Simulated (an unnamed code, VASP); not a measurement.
**TiAl: VASP beside the unnamed code**

```
Al Ti
1.0
     3.03059    0.00000    0.00000
     0.00000    3.03059    0.00000
     0.00000    0.00000    3.03059
Al Ti
1 1
Direct
  0.00000 0.00000 0.00000
  0.50000 0.50000 0.50000
```

Alike in both runs: task relaxation of cell and atoms; functional PBE; k mesh 6 × 6 × 6; occupations gaussian, width 0.1 eV; no spin polarisation.

|  | VASP | unnamed code |
| --- | --- | --- |
| version | VASP 6.6.1 | unnamed code |
| potentials or method | VASP PAW PBE potentials, release 64 (Al, Ti_sv), cutoff 500 eV | scalar-relativistic, plane waves, PAW |
| valence electrons in the cell | 15 | 15 |

The unnamed code gave:

```
gap on the k mesh at the Fermi level, each at its own relaxed structure (eV) : none
relaxed volume (Å³/atom)                                                     : 16.08
relaxed cell length with the largest relative difference (Å)                 : 3.180
```

Task: Which values does VASP return?

Result: gap on the k mesh at the Fermi level, each at its own relaxed structure (eV): none; relaxed volume (Å³/atom): 16.15; relaxed cell length with the largest relative difference (Å): 3.185.

A gap of «none» marks a metal or a gap that the smearing closes.

Noted on VASP's run: the volume moved by over 15 %.

How long it took:

- unnamed code: 1.5 s of wall time on 2 threads of an Intel Xeon Platinum 8259CL (Skylake/Cascade Lake), started by `dft run input.yaml --threads 2 --pin off --max-ram 5120MiB --backend cpu --events-out ev --progress --plain --runs-dir out`.

Each time is that of a single run on a shared host, so it is rough. The unnamed code's time covers its whole relaxation, of 3 steps. The unnamed code was a development build. These times show the scale of the cost.
